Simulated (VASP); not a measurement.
# CdF2 (I4/mmm) in VASP: a series of runs

Runs on CdF2. Level: PBE. Tasks: single point.

Program: VASP 6.6.1. These are calculated values, not measurements. Logs are shortened: lines on timing, memory, paths and dates and some standing lists are left out, and cuts for length are marked.

### 1 The cell of the first run

Symmetry: I4/mmm, No. 139, tetragonal system. The conventional cell has a = 4.031 Å, b = 4.031 Å, c = 5.350 Å, α = 90.00°, β = 90.00°, γ = 90.00°. Cd (site symmetry 4/mmm) has 8 F at 2.42 Å within 3.2 Å. F (site symmetry -4m2) has 4 Cd at 2.42 Å and 6 F at 2.67 to 2.85 Å within 3.2 Å.

### 2 Single point, PBE (biaxial strain in the a-b plane: +4.0 %)

The input, INCAR:

```
  PREC = Accurate
  ENCUT = 520
  EDIFF = 1E-6
  ISMEAR = 0
  SIGMA = 0.02
  LREAL = False
  LASPH = True
  NELM = 80
  ALGO = Normal
  ISIF = 2
  LWAVE = False
  LCHARG = False
  GGA = PE
  NBANDS = 35
```

The input, KPOINTS:

```
regular mesh
0
Gamma
  6 6 4
```

The input, POSCAR:

```
CdF2
1.0
    2.8503675503      2.8503675503      0.0000000000
   -2.8503675503      2.8503675503      0.0000000000
    0.0000000000      0.0000000000      5.3499206329
Cd F
2 4
Direct
    0.0000000000      0.0000000000      0.0000000000
    0.5000000000      0.5000000000      0.5000000000
    0.0000000000      0.5000000000      0.7500000000
    0.5000000000      0.0000000000      0.7500000000
    0.5000000000      0.0000000000      0.2500000000
    0.0000000000      0.5000000000      0.2500000000
```

Potentials or basis: VASP PAW PBE potentials, release 64 (Cd, F).

On the command line:

```
> cat potpaw_PBE.64/Cd/POTCAR potpaw_PBE.64/F/POTCAR > POTCAR
> mpirun -np 1 vasp_std > vasp.out
```

OUTCAR:

```text
PREC = Accurate
   ENCUT = 520
   EDIFF = 1E-6
   ISMEAR = 0
   LREAL = False
   LASPH = True
   NELM = 80
   ISIF = 2
   GGA = PE

 ion  position               nearest neighbor table
   1  0.000  0.000  0.000-   3 2.42   4 2.42   5 2.42   6 2.42   3 2.42   6 2.42   4 2.42   5 2.42

   2  0.500  0.500  0.500-   3 2.42   4 2.42   5 2.42   6 2.42   4 2.42   5 2.42   3 2.42   6 2.42

   3  0.000  0.500  0.750-   1 2.42   2 2.42   1 2.42   2 2.42
   4  0.500  0.000  0.750-   1 2.42   2 2.42   2 2.42   1 2.42
   5  0.500  0.000  0.250-   1 2.42   2 2.42   2 2.42   1 2.42
   6  0.000  0.500  0.250-   1 2.42   2 2.42   1 2.42   2 2.42

  LATTYP: Found a simple tetragonal cell.
 ALAT       =     4.0310284474
 C/A-ratio  =     1.3271850355

  Lattice vectors:

 A1 = (   2.8503675503,   2.8503675503,   0.0000000000)
 A2 = (  -2.8503675503,   2.8503675503,   0.0000000000)
 A3 = (   0.0000000000,   0.0000000000,   5.3499206329)

Analysis of symmetry for initial positions (statically):
=====================================================================
 Subroutine PRICEL returns following result:

  LATTYP: Found a body centered tetragonal cell.
 ALAT       =     4.0310284474
 C/A-ratio  =     1.3271850355

  Lattice vectors:

 A1 = (   0.0000000000,  -2.8503675503,  -2.6749603164)
 A2 = (   0.0000000000,   2.8503675503,  -2.6749603165)
 A3 = (   2.8503675503,   0.0000000000,   2.6749603165)

   2 primitive cells build up your supercell.

 Routine SETGRP: Setting up the symmetry group for a
 simple tetragonal supercell.

 Subroutine GETGRP returns: Found 16 space group operations
 (whereof 16 operations were pure point group operations)
 out of a pool of 16 trial point group operations.

The static configuration has the point symmetry D_4h.

Analysis of symmetry for dynamics (positions and initial velocities):
=====================================================================
 Subroutine PRICEL returns following result:

  LATTYP: Found a body centered tetragonal cell.
 ALAT       =     4.0310284474
 C/A-ratio  =     1.3271850355

  Lattice vectors:

 A1 = (   0.0000000000,  -2.8503675503,  -2.6749603164)
 A2 = (   0.0000000000,   2.8503675503,  -2.6749603165)
 A3 = (   2.8503675503,   0.0000000000,   2.6749603165)

   2 primitive cells build up your supercell.

 Routine SETGRP: Setting up the symmetry group for a
 simple tetragonal supercell.

 Subroutine GETGRP returns: Found 16 space group operations
 (whereof 16 operations were pure point group operations)
 out of a pool of 16 trial point group operations.

The dynamic configuration has the point symmetry D_4h.

 Subroutine INISYM returns: Found 16 space group operations
 (whereof 16 operations are pure point group operations),
 and found     2 'primitive' translations

----------------------------------------------------------------------------------------

                                     Primitive cell

  volume of cell :      43.4659

  direct lattice vectors                    reciprocal lattice vectors
     0.000000000 -2.850367550 -2.674960316     0.175415974 -0.175415974 -0.186918661
     0.000000000  2.850367550 -2.674960316     0.175415974  0.175415974 -0.186918661
     2.850367550  0.000000000  2.674960316     0.350831948  0.000000000  0.000000000

  length of vectors
     3.908965063  3.908965063  3.908965063     0.310612481  0.310612481  0.350831948

  position of ions in fractional coordinates (direct lattice)
     0.000000000  0.000000000  0.000000000
     0.750000000  0.250000000  0.500000000
     0.250000000  0.750000000  0.500000000

  ion indices of the primitive-cell ions
   primitive index   ion index
                 1           1
                 2           3
                 3           4

----------------------------------------------------------------------------------------

 KPOINTS: regular mesh

Automatic generation of k-mesh.
 Grid dimensions read from file:
 generate k-points for:    6    6    4

 Generating k-lattice:

  Cartesian coordinates                     Fractional coordinates (reciprocal lattice)
     0.029235996  0.029235996  0.000000000     0.166666667  0.000000000  0.000000000
    -0.029235996  0.029235996  0.000000000     0.000000000  0.166666667  0.000000000
     0.000000000  0.000000000  0.046729665     0.000000000  0.000000000  0.250000000

  Length of vectors
     0.041345942  0.041345942  0.046729665

  Shift w.r.t. Gamma in fractional coordinates (k-lattice)
     0.000000000  0.000000000  0.000000000

 Subroutine IBZKPT returns following result:
 ===========================================

 Found     30 irreducible k-points:

 Following reciprocal coordinates:
            Coordinates               Weight
  0.000000  0.000000  0.000000      1.000000
  0.166667  0.000000  0.000000      4.000000
  0.333333  0.000000  0.000000      4.000000
  0.500000  0.000000  0.000000      2.000000
  0.166667  0.166667  0.000000      4.000000
[... 55 lines left out ...]
 Gauss-broadening in eV      SIGMA  =   0.02
  energy-cutoff  :      520.00
  volume of cell :       86.93
 maximum number of plane-waves:      2364
 NGX is ok and might be reduce to    30

 number of electron      51.9999927 magnetization

 Free energy of the ion-electron system (eV)
  ---------------------------------------------------
  ext. energy  EPLUGINS =         0.00000000
  ---------------------------------------------------
  free energy    TOTEN  =       -21.69152417 eV

  energy without entropy =      -21.69152417  energy(sigma->0) =      -21.69152417

 E-fermi :  -1.8078     XC(G=0):  -9.8520

 val. band max:       -1.9226527394   @ k =   0.3333   0.3333   0.0000
 cond. band min:       0.6255234263   @ k =   0.0000   0.0000   0.0000
 fundamental gap:      2.5481761657
 Fermi energy:        -1.8077624442

 k-point     1 :       0.0000    0.0000    0.0000
  band No.  band energies     occupation
      1     -22.3093      2.00000
      2     -21.8663      2.00000
      3     -21.8195      2.00000
      4     -21.4523      2.00000
      5      -7.4410      2.00000
      6      -7.4410      2.00000
[... 27 lines left out ...]
     34      11.0956      0.00000
     35      11.0956      0.00000

 k-point     2 :       0.1667    0.0000    0.0000
  band No.  band energies     occupation
      1     -22.2698      2.00000
      2     -21.8446      2.00000
      3     -21.8431      2.00000
      4     -21.4853      2.00000
      5      -7.3934      2.00000
      6      -7.3544      2.00000
[... 27 lines left out ...]
     34      11.1610      0.00000
     35      11.1956      0.00000

 k-point     3 :       0.3333    0.0000    0.0000
  band No.  band energies     occupation
      1     -22.1657      2.00000
      2     -21.9190      2.00000
      3     -21.7772      2.00000
      4     -21.5713      2.00000
      5      -7.2659      2.00000
      6      -7.2419      2.00000
[... 27 lines left out ...]
     34      11.3066      0.00000
     35      11.9621      0.00000

 k-point     4 :       0.5000    0.0000    0.0000
  band No.  band energies     occupation
      1     -22.0349      2.00000
      2     -22.0349      2.00000
      3     -21.6789      2.00000
      4     -21.6789      2.00000
      5      -7.1302      2.00000
      6      -7.1302      2.00000
[... 27 lines left out ...]
     34      11.3185      0.00000
     35      13.4361      0.00000

 k-point     5 :       0.1667    0.1667    0.0000
  band No.  band energies     occupation
      1     -22.2339      2.00000
      2     -21.8648      2.00000
      3     -21.8235      2.00000
      4     -21.5141      2.00000
      5      -7.3062      2.00000
      6      -7.2991      2.00000
[... 638 lines left out ...]
 k-point    22 :       0.1667    0.0000    0.5000
  band No.  band energies     occupation
      1     -22.0626      2.00000
      2     -22.0626      2.00000
      3     -21.6695      2.00000
      4     -21.6695      2.00000
      5      -7.2024      2.00000
      6      -7.2024      2.00000
[... 27 lines left out ...]
     34      10.8597      0.00000
     35      13.9139      0.00000

 k-point    23 :       0.3333    0.0000    0.5000
  band No.  band energies     occupation
      1     -21.9781      2.00000
      2     -21.9781      2.00000
      3     -21.7483      2.00000
      4     -21.7483      2.00000
      5      -7.2218      2.00000
      6      -7.2218      2.00000
[... 27 lines left out ...]
     34      11.3233      0.00000
     35      14.6373      0.00000

 k-point    24 :       0.5000    0.0000    0.5000
  band No.  band energies     occupation
      1     -21.8856      2.00000
      2     -21.8856      2.00000
      3     -21.8372      2.00000
      4     -21.8372      2.00000
      5      -7.2320      2.00000
      6      -7.2320      2.00000
[... 27 lines left out ...]
     34      11.7389      0.00000
     35      15.0625      0.00000

 [... further k-points ...]
[... 5 lines left out ...]
  --------------------------------------------------------------------------------------
  -------------------------------------------------------------------------------------
  Total       -3.3807125     -3.3807125      0.0954886      0.0000000      0.0000000     -0.0000000
  in kB      -62.3074188    -62.3074188      1.7598795      0.0000000      0.0000000     -0.0000000
  external PRESSURE =     -40.9516527 kB  Pullay stress =       0.0000000 kB

 VOLUME and BASIS-vectors are now :
 -----------------------------------------------------------------------------
  energy-cutoff  :      520.00
  volume of cell :       86.93
      direct lattice vectors                 reciprocal lattice vectors
     2.850367550  2.850367550  0.000000000     0.175415974  0.175415974  0.000000000
    -2.850367550  2.850367550  0.000000000    -0.175415974  0.175415974  0.000000000
     0.000000000  0.000000000  5.349920633     0.000000000  0.000000000  0.186918661

 POSITION                                       TOTAL-FORCE (eV/Angst)
 -----------------------------------------------------------------------------------
      0.00000      0.00000      0.00000         0.000000     -0.000000      0.000000
      0.00000      2.85037      2.67496         0.000000      0.000000      0.000000
     -1.42518      1.42518      4.01244        -0.000000     -0.000000      0.000000
      1.42518      1.42518      4.01244         0.000000      0.000000     -0.000000
      1.42518      1.42518      1.33748        -0.000000     -0.000000      0.000000
     -1.42518      1.42518      1.33748         0.000000      0.000000     -0.000000
 -----------------------------------------------------------------------------------
    total drift:                                0.000000      0.000000      0.000000

  FREE ENERGIE OF THE ION-ELECTRON SYSTEM (eV)
  ---------------------------------------------------
  free  energy   TOTEN  =       -21.6915241658 eV

  energy  without entropy=      -21.6915241658  energy(sigma->0) =      -21.69152417
```

Run time: 40 s. Hardware: 1 thread of AMD EPYC 9R45 (Zen 5), shared host; peak memory 0.19 GiB.

What came out:

```
Free energy            : -21.6915 eV
Pressure               : -4.1 GPa
Band gap on the k mesh : 2.55 eV
```

Stress tensor (GPa, compression positive):
```
-6.23  0.00  0.00
 0.00 -6.23  0.00
 0.00  0.00  0.18
```

Caveat: the cell differs from its parent crystal (biaxial strain in the a-b plane: +4.0 %); the stress differs along the axes, from -6 to 0 GPa. A k mesh can miss the band edges.

### 3 Single point, PBE (biaxial strain in the a-b plane: +6.0 %)

The input, INCAR:

```
PREC = Accurate
ENCUT = 520
EDIFF = 1E-6
ISMEAR = 0
SIGMA = 0.02
LREAL = False
LASPH = True
NELM = 60
ALGO = Normal
ISIF = 2
LWAVE = False
LCHARG = False
GGA = PE
NBANDS = 35
```

The input, KPOINTS:

```
Automatic mesh
0
Gamma
  6 6 4
```

Edit POSCAR of step 2 so:

```diff
@@ -2,5 +2,5 @@
 1.0
-    2.8503675503      2.8503675503      0.0000000000
-   -2.8503675503      2.8503675503      0.0000000000
-    0.0000000000      0.0000000000      5.3499206329
+    2.9051823109      2.9051823109      0.0000000000
+   -2.9051823109      2.9051823109      0.0000000000
+    0.0000000000      0.0000000000      5.2841429202
 Cd F
```

Potentials or basis: VASP PAW PBE potentials, release 64 (Cd, F).

On the command line:

```
> cat potpaw_PBE.64/Cd/POTCAR potpaw_PBE.64/F/POTCAR > POTCAR
> mpirun -np 1 vasp_std > vasp.out
```

Wall time 42 s (1 thread of AMD EPYC 9R45 (Zen 5), shared host); peak memory 0.2 GiB.

It converged, with:

```
Free energy            : -21.5334 eV
Pressure               : -5.9 GPa
Band gap on the k mesh : 2.31 eV
```

Stress tensor (GPa, compression positive):
```
-9.01  0.00  0.00
 0.00 -9.01  0.00
 0.00  0.00  0.43
```

Levels at points of the mesh, in eV from the valence-band top:
```tsv
k point	band 24	band 25	band 26	band 27	band 28	band 29
(0.00, 0.00, 0.00)	-0.35	-0.35	-0.14	2.31	6.49	8.63
(0.50, 0.00, 0.00)	-0.61	-0.13	-0.13	5.52	5.52	10.01
(0.50, 0.50, 0.00)	-0.41	0.00	0.00	6.70	6.70	8.68
(0.00, 0.00, 0.50)	-0.60	-0.60	-0.60	4.35	4.35	9.30
(0.50, 0.00, 0.50)	-0.71	-0.64	-0.64	5.91	5.91	8.35
(0.50, 0.50, 0.50)	-0.74	-0.29	-0.29	6.75	6.75	10.36
```

Caveat: the cell differs from its parent crystal (biaxial strain in the a-b plane: +6.0 %); the stress differs along the axes, from -9 to 0 GPa.

### 4 Single point, PBE (biaxial strain in the a-b plane: +6.0 %, then relaxed in part)

The input, INCAR:

```
SYSTEM = CdF2
  ALGO = Normal
  EDIFF = 1E-7
  ENCUT = 520
  GGA = PE
  ISIF = 2
  ISMEAR = 0
  LASPH = .TRUE.
  LCHARG = .FALSE.
  LREAL = .FALSE.
  LWAVE = .FALSE.
  NBANDS = 35
  NELM = 60
  PREC = Accurate
  SIGMA = 0.02
```

The input, KPOINTS:

```
k-points
0
G
  6 6 4
  0 0 0
```

Edit POSCAR of step 3 so:

```diff
@@ -4,3 +4,3 @@
    -2.9051823109      2.9051823109      0.0000000000
-    0.0000000000      0.0000000000      5.2841429202
+    0.0000000000      0.0000000000      5.2919969963
 Cd F
```

On the command line:

```
> cat potpaw_PBE.64/Cd/POTCAR potpaw_PBE.64/F/POTCAR > POTCAR
> mpirun -np 1 vasp_std > vasp.out
```

It took 48 s on 1 thread of AMD EPYC 9R45 (Zen 5), shared host; peak memory 0.2 GiB.

The run converged. Its results:

```yaml
Free_energy: -21.5339 eV
Pressure: -6.0 GPa
Band_gap_on_the_k_mesh: 2.31 eV
```

Stress tensor (GPa, compression positive):
```
-9.07  0.00  0.00
 0.00 -9.07  0.00
 0.00  0.00  0.21
```

Levels at points of the mesh, in eV from the valence-band top:
| k point | band 24 | band 25 | band 26 | band 27 | band 28 | band 29 |
| --- | --- | --- | --- | --- | --- | --- |
| (0.00, 0.00, 0.00) | -0.35 | -0.35 | -0.14 | 2.31 | 6.49 | 8.63 |
| (0.50, 0.00, 0.00) | -0.61 | -0.13 | -0.13 | 5.52 | 5.52 | 10.00 |
| (0.50, 0.50, 0.00) | -0.40 | 0.00 | 0.00 | 6.69 | 6.69 | 8.68 |
| (0.00, 0.00, 0.50) | -0.59 | -0.59 | -0.59 | 4.35 | 4.35 | 9.31 |
| (0.50, 0.00, 0.50) | -0.71 | -0.63 | -0.63 | 5.91 | 5.91 | 8.35 |
| (0.50, 0.50, 0.50) | -0.73 | -0.28 | -0.28 | 6.74 | 6.74 | 10.37 |

Caveat: the cell differs from its parent crystal (biaxial strain in the a-b plane: +6.0 %, then relaxed in part); the stress differs along the axes, from -9 to 0 GPa.

### 5 Single point, PBE

This run uses another cell than the first one, of 14.89 Å³/atom.

The input, INCAR:

```
ALGO     = Normal         # electronic algorithm
EDIFF    = 1E-6           # SCF threshold, eV
ENCUT    = 520            # plane-wave cutoff, eV
GGA      = PE             # functional
ISIF     = 2              # what is computed and relaxed
ISMEAR   = 0              # smearing method
LASPH    = T              # aspherical terms in the spheres
LCHARG   = F              # write CHGCAR
LREAL    = F              # projectors in reciprocal space
LWAVE    = F              # write WAVECAR
NBANDS   = 35             # bands
NELM     = 100            # most SCF steps
PREC     = Accurate       # precision mode
SIGMA    = 0.02           # smearing width, eV
```

The input, KPOINTS:

```
k-points
0
Gamma
  6 6 4
```

POSCAR is that of step 4.

On the command line:

```
> cat potpaw_PBE.64/Cd/POTCAR potpaw_PBE.64/F/POTCAR > POTCAR
> mpirun -np 1 vasp_std > vasp.out
```

It took 49 s on 1 thread of AMD EPYC 9R45 (Zen 5), shared host; peak memory 0.2 GiB.

It converged, with:

```
Free energy            : -21.5339 eV
Pressure               : -6.0 GPa
Band gap on the k mesh : 2.31 eV
```

Stress tensor (GPa, compression positive):
```
-9.05  0.00  0.00
 0.00 -9.05  0.00
 0.00  0.00  0.22
```

Levels at points of the mesh, in eV from the valence-band top:
| k point | band 23 | band 24 | band 25 | band 26 | band 27 | band 28 | band 29 | band 30 |
| --- | --- | --- | --- | --- | --- | --- | --- | --- |
| (0.00, 0.00, 0.00) | -0.40 | -0.35 | -0.35 | -0.14 | 2.31 | 6.49 | 8.63 | 11.46 |
| (0.50, 0.00, 0.00) | -0.61 | -0.61 | -0.13 | -0.13 | 5.52 | 5.52 | 10.00 | 10.00 |
| (0.50, 0.50, 0.00) | -0.40 | -0.40 | 0.00 | 0.00 | 6.69 | 6.69 | 8.68 | 8.68 |
| (0.00, 0.00, 0.50) | -0.59 | -0.59 | -0.59 | -0.59 | 4.35 | 4.35 | 9.31 | 9.31 |
| (0.50, 0.00, 0.50) | -0.71 | -0.71 | -0.63 | -0.63 | 5.91 | 5.91 | 8.35 | 8.35 |
| (0.50, 0.50, 0.50) | -0.73 | -0.73 | -0.28 | -0.28 | 6.74 | 6.74 | 10.37 | 10.37 |

Caveat: the stress differs along the axes, from -9 to 0 GPa. A k mesh can miss the band edges.

### 6 Summary

| cell | gap on the mesh (eV) | pressure (GPa) |
| --- | --- | --- |
| a = 4.031, b = 4.031, c = 5.350 Å, 6 atoms | 2.55 | -4.1 |
| a = 4.109, b = 4.109, c = 5.284 Å, 6 atoms | 2.31 | -5.9 |
| a = 4.109, b = 4.109, c = 5.292 Å, 6 atoms | 2.31 | -6.0 |

Alike in all rows: task single point; level PBE; potentials or basis VASP PAW PBE potentials, release 64 (Cd, F); no spin polarisation; k mesh 6 × 6 × 4; cutoff (eV) 520; smearing gaussian 0.02 eV.

Caveats: the stress differs along the axes, from -9 to 0 GPa (at least some runs); the stress differs along the axes, from -6 to 0 GPa (at least some runs).

Total energies depend on the potentials used, so only differences within one code and one set of settings carry meaning.
